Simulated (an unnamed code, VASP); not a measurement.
## CaPb3S4: VASP beside the unnamed code

```
Pb S Ca
1.0
     5.86294    0.00000    0.00000
     0.00000    5.86294    0.00000
     0.00000    0.00000    5.86294
Pb S Ca
3 4 1
Direct
  0.50000 0.00000 0.00000
  0.00000 0.50000 0.00000
  0.00000 0.00000 0.50000
  0.00000 0.50000 0.50000
  0.50000 0.00000 0.50000
  0.50000 0.50000 0.00000
  0.00000 0.00000 0.00000
  0.50000 0.50000 0.50000
```

Alike in both runs: task single point; functional r2SCAN; k mesh 4 × 4 × 4; no spin polarisation.

|  | VASP | unnamed code |
| --- | --- | --- |
| version | VASP 6.6.1 | unnamed code |
| potentials or method | VASP PAW PBE potentials, release 64 (Pb_d, S, Ca_sv) | plane waves, PAW |
| plane-wave cutoff (eV) | 520 | 500 |
| occupations | gaussian, width 0.01 eV | fixed |
| valence electrons in the cell | 76 | 76 |

The unnamed code gave:

| Item | Value |
| --- | --- |
| gap on the k mesh at the Fermi level (eV) | 0.56 |
| pressure (GPa) | 1.9 |

Task: Which values does VASP return?

Result: gap on the k mesh at the Fermi level (eV): 0.57; pressure (GPa): 1.9.

VASP's potentials were made for PBE, not for r2SCAN.

Spin-orbit coupling is off throughout.

Time and hardware:

|  | VASP | unnamed code |
| --- | --- | --- |
| wall time | not given | 6.8 s |
| run on | 1 core | 2 threads |
| processor | virtual AMD Turin | Arm Neoverse V2 |
| launch command | `mpirun -np 1 vasp_std > vasp.out` | `dft run input.yaml --threads 2 --pin off --max-ram 3686MiB --backend cpu --events-out ev --progress --plain --runs-dir out` |

Each time is that of a single run on a shared host, so it is rough. A time includes anything else that the run computed. The unnamed code was a development build.
